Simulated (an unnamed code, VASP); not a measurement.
# One calculation of Yb3Be2, two programs

```
Yb Be
1.0
     5.20574    0.00000    0.00000
     0.00000    5.20574    0.00000
     0.00000    0.00000    5.20574
Yb Be
3 2
Direct
  0.00000 0.50000 0.50000
  0.50000 0.00000 0.50000
  0.50000 0.50000 0.00000
  0.00000 0.00000 0.00000
  0.50000 0.50000 0.50000
```

Alike in both runs: task single point; functional PBE; k mesh 4 × 4 × 4; occupations gaussian, width 0.1 eV; collinear spin.

|  | VASP | unnamed code |
| --- | --- | --- |
| version | VASP 6.6.1 | unnamed code |
| potentials or method | VASP PAW PBE potentials, release 64 (Yb, Be) | scalar-relativistic, plane waves, PAW |
| plane-wave cutoff (eV) | 520 | 420 |
| valence electrons in the cell | 76 | 76 |

```csv
,VASP,unnamed code,unnamed code less VASP
gap on the k mesh at the Fermi level (eV),none,none,-
pressure (GPa),1.5,0.3,-1.24
net moment per atom (μB),0.01,0.00,-0.005
```

A gap of «none» marks a metal or a gap that the smearing closes. The unnamed code's warnings: seeded moment not kept.

Spin-orbit coupling is off throughout.

How long it took:

- unnamed code: 23 s of wall time on 1 thread of an Arm Neoverse V1, started by `dft run input.yaml --threads 1 --pin off --max-ram 2048MiB --backend cpu --events-out ev --progress --plain --runs-dir out`.

Each run was timed once on a shared host, so it is rough. A run may also have computed things that aren't shown. The unnamed code was a development build.
